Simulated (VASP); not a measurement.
# AlCu3 (Fm-3m) in VASP: notebook

AlCu3 is run at these levels: r2SCAN; tasks: relaxation of cell and atoms, single point.

Program: VASP 6.6.1. These are calculated values, not measurements. Logs are shortened: lines on timing, memory, paths and dates and some standing lists are left out, and cuts for length are marked.

## 1. The cell of the first run

The structure is cubic, space group Fm-3m (No. 225). The conventional cell has a = 5.721 Å, b = 5.721 Å, c = 5.721 Å, α = 90.00°, β = 90.00°, γ = 90.00°. Al (site symmetry m-3m) has 14 Cu at 2.48 to 2.86 Å within 3.3 Å. Cu (site symmetry m-3m) has 8 Cu at 2.48 Å and 6 Al at 2.86 Å within 3.3 Å. Cu (site symmetry -43m) has 4 Al at 2.48 Å and 10 Cu at 2.48 to 2.86 Å within 3.3 Å.

## 2. Relaxation of cell and atoms, r2SCAN, target pressure 5 GPa, at which the enthalpy is minimised

POSCAR

```
AlCu3
1.0
    0.0000000000      2.8605827240      2.8605827240
    2.8605827240      0.0000000000      2.8605827240
    2.8605827240      2.8605827240      0.0000000000
Al Cu
1 3
Direct
    0.0000000000      0.0000000000      0.0000000000
    0.5000000000      0.5000000000      0.5000000000
    0.2500000000      0.2500000000      0.2500000000
    0.7500000000      0.7500000000      0.7500000000
```

INCAR.step1

```
SYSTEM = AlCu3
ALGO     = Normal         ! electronic algorithm
EDIFF    = 1E-4           ! SCF threshold, eV
ENCUT    = 600            ! plane-wave cutoff, eV
GGA      = PE             ! functional
ISMEAR   = 0              ! smearing method
LASPH    = .True.         ! aspherical terms in the spheres
LCHARG   = .False.        ! write CHGCAR
LREAL    = .False.        ! projectors in reciprocal space
LWAVE    = .True.         ! write WAVECAR
NELM     = 80             ! most SCF steps
PREC     = Accurate       ! precision mode
SIGMA    = 0.1            ! smearing width, eV
```

INCAR.step2

```
SYSTEM = AlCu3
ALGO     = Normal         ! electronic algorithm
EDIFF    = 1E-6           ! SCF threshold, eV
EDIFFG   = -0.008         ! ionic threshold
ENCUT    = 600            ! plane-wave cutoff, eV
IBRION   = 2              ! ionic algorithm
ISIF     = 3              ! what is computed and relaxed
ISMEAR   = 0              ! smearing method
ISTART   = 1            
LASPH    = .True.         ! aspherical terms in the spheres
LCHARG   = .False.        ! write CHGCAR
LMIXTAU  = .True.       
LREAL    = .False.        ! projectors in reciprocal space
LWAVE    = .False.        ! write WAVECAR
METAGGA  = R2SCAN         ! meta-GGA
NELM     = 80             ! most SCF steps
NSW      = 70             ! ionic steps
PREC     = Accurate       ! precision mode
PSTRESS  = 50.0         
SIGMA    = 0.1            ! smearing width, eV
```

KPOINTS

```
k-points
0
Gamma
  12 12 12
  0 0 0
```

Potentials or basis: VASP PAW PBE potentials, release 64 (Al, Cu).

Command:

```sh
$ cat potpaw_PBE.64/Al/POTCAR potpaw_PBE.64/Cu/POTCAR > POTCAR
$ cp INCAR.step1 INCAR
$ mpirun -np 1 vasp_std > vasp.out
$ cp INCAR.step2 INCAR
$ mpirun -np 1 vasp_std > vasp.out
```

OUTCAR:

```text
SYSTEM = AlCu3
   EDIFF = 1E-6
   EDIFFG = -0.008
   ENCUT = 600
   IBRION = 2
   ISIF = 3
   ISMEAR = 0
   ISTART = 1
   LASPH = .True.
   LREAL = .False.
   METAGGA = R2SCAN
   NELM = 80
   NSW = 70
   PREC = Accurate
   PSTRESS = 50.0

 ion  position               nearest neighbor table
   1  0.000  0.000  0.000-   4 2.48   4 2.48   4 2.48   3 2.48   3 2.48   3 2.48   4 2.48   3 2.48
                             2 2.86   2 2.86   2 2.86   2 2.86   2 2.86   2 2.86
   2  0.500  0.500  0.500-   3 2.48   3 2.48   3 2.48   4 2.48   4 2.48   4 2.48   4 2.48   3 2.48
                             1 2.86   1 2.86   1 2.86   1 2.86   1 2.86   1 2.86
   3  0.250  0.250  0.250-   1 2.48   1 2.48   1 2.48   2 2.48   2 2.48   2 2.48   2 2.48   1 2.48

   4  0.750  0.750  0.750-   2 2.48   2 2.48   2 2.48   1 2.48   1 2.48   1 2.48   2 2.48   1 2.48

  LATTYP: Found a face centered cubic cell.
 ALAT       =     5.7211654480

  Lattice vectors:

 A1 = (   0.0000000000,   2.8605827240,   2.8605827240)
 A2 = (   2.8605827240,   0.0000000000,   2.8605827240)
 A3 = (   2.8605827240,   2.8605827240,   0.0000000000)

Analysis of symmetry for initial positions (statically):
=====================================================================
 Subroutine PRICEL returns:
 Original cell was already a primitive cell.

 Routine SETGRP: Setting up the symmetry group for a
 face centered cubic supercell.

 Subroutine GETGRP returns: Found 48 space group operations
 (whereof 48 operations were pure point group operations)
 out of a pool of 48 trial point group operations.

The static configuration has the point symmetry O_h .

Analysis of symmetry for dynamics (positions and initial velocities):
=====================================================================
 Subroutine PRICEL returns:
 Original cell was already a primitive cell.

 Routine SETGRP: Setting up the symmetry group for a
 face centered cubic supercell.

 Subroutine GETGRP returns: Found 48 space group operations
 (whereof 48 operations were pure point group operations)
 out of a pool of 48 trial point group operations.

The dynamic configuration has the point symmetry O_h .

 Subroutine INISYM returns: Found 48 space group operations
 (whereof 48 operations are pure point group operations),
 and found     1 'primitive' translations

----------------------------------------------------------------------------------------

                                     Primitive cell

  volume of cell :      46.8159

  direct lattice vectors                    reciprocal lattice vectors
     0.000000000  2.860582724  2.860582724    -0.174789562  0.174789562  0.174789562
     2.860582724  0.000000000  2.860582724     0.174789562 -0.174789562  0.174789562
     2.860582724  2.860582724  0.000000000     0.174789562  0.174789562 -0.174789562

  length of vectors
     4.045474885  4.045474885  4.045474885     0.302744401  0.302744401  0.302744401

  position of ions in fractional coordinates (direct lattice)
     0.000000000  0.000000000  0.000000000
     0.500000000  0.500000000  0.500000000
     0.250000000  0.250000000  0.250000000
     0.750000000  0.750000000  0.750000000

  ion indices of the primitive-cell ions
   primitive index   ion index
                 1           1
                 2           2
                 3           3
                 4           4

----------------------------------------------------------------------------------------

 KPOINTS: k-points

Automatic generation of k-mesh.
 Grid dimensions read from file:
 generate k-points for:   12   12   12

 Generating k-lattice:
[... 63 lines left out ...]
   LREAL  =      F    real-space projection
   EDIFFG = -.8E-02   stopping-criterion for IOM
   NSW    =     70    number of steps for IOM
   IBRION =      2    ionic relax: 0-MD 1-quasi-New 2-CG
   NFREE  =      1    steps in history (QN), initial steepest desc. (CG)
   ISIF   =      3    stress and relaxation
   ISYM   =      2    0-nonsym 1-usesym 2-fastsym
   POTIM  = 0.5000    time-step for ionic-motion
   TEBEG  =    0.0;   TEEND  =   0.0 temperature during run
   PSTRESS=   50.0 pullay stress
   NELECT =      36.0000    total number of electrons
   NUPDOWN=      -1.0000    fix difference up-down
   EMIN   =  10.00;   EMAX   =-10.00  energy-range for DOS
   EFERMI =   0.00;   METHOD = LEGACY
   ISMEAR =     0;   SIGMA  =   0.10  broadening in eV -4-tet -1-fermi 0-gaus
   EFERMI_NEDOS =   21; number of points for ismear=-14 and -15
   IALGO  =     38    algorithm
   IMIX   =      4    mixing-type and parameters
     AMIX     =   0.40;   BMIX     =  1.00
     AMIX_MAG =   1.60;   BMIX_MAG =  1.00
  volume/ion in A,a.u.               =      11.70        78.98
  Fermi-wavevector in a.u.,A,eV,Ry     =   1.499838  2.834284 30.606515  2.249515
  Thomas-Fermi vector in A             =   2.611416
   LORBIT       =      0    0 simple, 1 ext, 2 COOP (PROOUT), +10 PAW based schemes
   METAGGA = R2SCAN    functional components
   LHFCALC =     F    Hartree Fock is set to
   AEXX    =    0.0000 exact exchange contribution
   IVDW    =     0    specifies the selected vdW correction
   LEPSILON=     F    determine dielectric tensor
   LRPA    =     F    only Hartree local field effects (RPA)
 conjugate gradient relaxation of ions
 non-spin polarized calculation
 Gauss-broadening in eV      SIGMA  =   0.10
  energy-cutoff  :      600.00
  volume of cell :       46.82
 maximum number of plane-waves:      1588
   NGX = 17   NGY = 17   NGZ = 17

--------------------------------------- Ionic step        1  -------------------------------------------

 number of electron      36.0000037 magnetization

 Free energy of the ion-electron system (eV)
  ---------------------------------------------------
  ext. energy  EPLUGINS =         0.00000000
  ---------------------------------------------------
  free energy    TOTEN  =       -39.93082351 eV

  energy without entropy =      -39.92597687  energy(sigma->0) =      -39.92840019

------------------------ aborting loop because EDIFF is reached ----------------------------------------

  FORCE on cell =-STRESS in cart. coord.  units (eV):
  Direction    XX          YY          ZZ          XY          YZ          ZX
  --------------------------------------------------------------------------------------
  -------------------------------------------------------------------------------------
  Total        1.5340065      1.5340065      1.5340065      0.0000000     -0.0000000      0.0000000
  in kB       52.4981803     52.4981803     52.4981803      0.0000000     -0.0000000      0.0000000
  external PRESSURE =       2.4981803 kB  Pullay stress =      50.0000000 kB

 VOLUME and BASIS-vectors are now :
 -----------------------------------------------------------------------------
  energy-cutoff  :      600.00
  volume of cell :       46.82
      direct lattice vectors                 reciprocal lattice vectors
     0.000000000  2.860582724  2.860582724    -0.174789562  0.174789562  0.174789562
     2.860582724  0.000000000  2.860582724     0.174789562 -0.174789562  0.174789562
     2.860582724  2.860582724  0.000000000     0.174789562  0.174789562 -0.174789562

 POSITION                                       TOTAL-FORCE (eV/Angst)
 -----------------------------------------------------------------------------------
      0.00000      0.00000      0.00000         0.000000     -0.000000      0.000000
      2.86058      2.86058      2.86058         0.000000     -0.000000      0.000000
      1.43029      1.43029      1.43029        -0.000000     -0.000000     -0.000000
      4.29087      4.29087      4.29087         0.000000      0.000000      0.000000
 -----------------------------------------------------------------------------------
    total drift:                               -0.000000     -0.000000      0.000000

  FREE ENERGIE OF THE ION-ELECTRON SYSTEM (eV)
  ---------------------------------------------------
  free  energy   TOTEN  =       -39.9308235140 eV

  energy  without entropy=      -39.9259768691  energy(sigma->0) =      -39.92840019

  enthalpy is  TOTEN    =       -38.4698143096 eV   P V=        1.4610092044

--------------------------------------- Ionic step        2  -------------------------------------------

 number of electron      36.0000035 magnetization

 Free energy of the ion-electron system (eV)
  ---------------------------------------------------
  ext. energy  EPLUGINS =         0.00000000
  ---------------------------------------------------
  free energy    TOTEN  =       -39.93479664 eV

  energy without entropy =      -39.92995838  energy(sigma->0) =      -39.93237751

 E-fermi :   8.8295     XC(G=0): -13.5073

 val. band max:        8.7926999400   @ k =  -0.4167   0.1667   0.0000
 cond. band min:       8.8355428096   @ k =  -0.1667   0.1667   0.0000
 fundamental gap:      0.0428428696
 Fermi energy:         8.8295369523

 k-point     1 :       0.0000    0.0000    0.0000
  band No.  band energies     occupation
      1      -2.4554      2.00000
      2       3.8006      2.00000
      3       3.8006      2.00000
      4       3.9098      2.00000
      5       3.9099      2.00000
      6       3.9099      2.00000
[... 589 lines left out ...]
     21      14.2053      0.00000
     22      15.1269      0.00000

 [... further k-points ...]
[... 5 lines left out ...]
  --------------------------------------------------------------------------------------
  -------------------------------------------------------------------------------------
  Total        1.4675368      1.4675368      1.4675368     -0.0000000     -0.0000000      0.0000000
  in kB       50.0909780     50.0909780     50.0909780     -0.0000000     -0.0000000      0.0000000
  external PRESSURE =       0.0909780 kB  Pullay stress =      50.0000000 kB

 VOLUME and BASIS-vectors are now :
 -----------------------------------------------------------------------------
  energy-cutoff  :      600.00
  volume of cell :       46.94
      direct lattice vectors                 reciprocal lattice vectors
     0.000000000  2.863101169  2.863101169    -0.174635813  0.174635813  0.174635813
     2.863101169 -0.000000000  2.863101169     0.174635813 -0.174635813  0.174635813
     2.863101169  2.863101169 -0.000000000     0.174635813  0.174635813 -0.174635813

 POSITION                                       TOTAL-FORCE (eV/Angst)
 -----------------------------------------------------------------------------------
      0.00000      2.86310      2.86310         0.000000     -0.000000     -0.000000
      2.86310      2.86310      2.86310         0.000000     -0.000000     -0.000000
      1.43155      1.43155      1.43155        -0.000000     -0.000000     -0.000000
      4.29465      4.29465      4.29465         0.000000      0.000000      0.000000
 -----------------------------------------------------------------------------------
    total drift:                               -0.000000      0.000000      0.000000

  FREE ENERGIE OF THE ION-ELECTRON SYSTEM (eV)
  ---------------------------------------------------
  free  energy   TOTEN  =       -39.9347966368 eV

  energy  without entropy=      -39.9299583827  energy(sigma->0) =      -39.93237751

  enthalpy is  TOTEN    =       -38.4699252355 eV   P V=        1.4648714014

 reached required accuracy - stopping structural energy minimisation
```

Wall time 5.9 min (1 thread of Intel Xeon 8259CL, shared host); peak memory 0.25 GiB.

Results:

* Free energy: -39.9348 eV
* Relaxed volume: 11.73 Å³/atom
* Relaxed cell: a = 4.049 Å, b = 4.049 Å, c = 4.049 Å, α = 60.00°, β = 60.00°, γ = 60.00°
* Space group after relaxing (to 0.1 Å): Fm-3m (No. 225)
* Energy change on relaxing (the run minimises the enthalpy): -1.0 meV/atom
* Ionic steps: 2
* Pressure after relaxing: 5.0 GPa
* Band gap on the k mesh: zero (bands 18 and 19 overlap by 6.16 eV)

The path:
```
step  energy change (eV)  largest force (eV/Å)  pressure (GPa)  volume (Å³)
   1              0.0000                0.0000            5.25        46.82
   2             -0.0040                0.0000            5.01        46.94
```

Final structure:
```xyz
4
Lattice="0.0000 2.8631 2.8631 2.8631 0.0000 2.8631 2.8631 2.8631 0.0000" Properties=species:S:1:pos:R:3 pbc="T T T"
Al    0.0000    2.8631    2.8631
Cu    2.8631    2.8631    2.8631
Cu    1.4316    1.4316    1.4316
Cu    4.2947    4.2947    4.2947
```

Caveat: the cell is relaxed towards a set pressure, so the run minimises the enthalpy, not the energy; the PAW data sets were made with another functional, which shifts forces and pressure a little.

[end of part 1 of 3]

The gap in the log of VASP goes by the Fermi energy; the results here count the filled bands.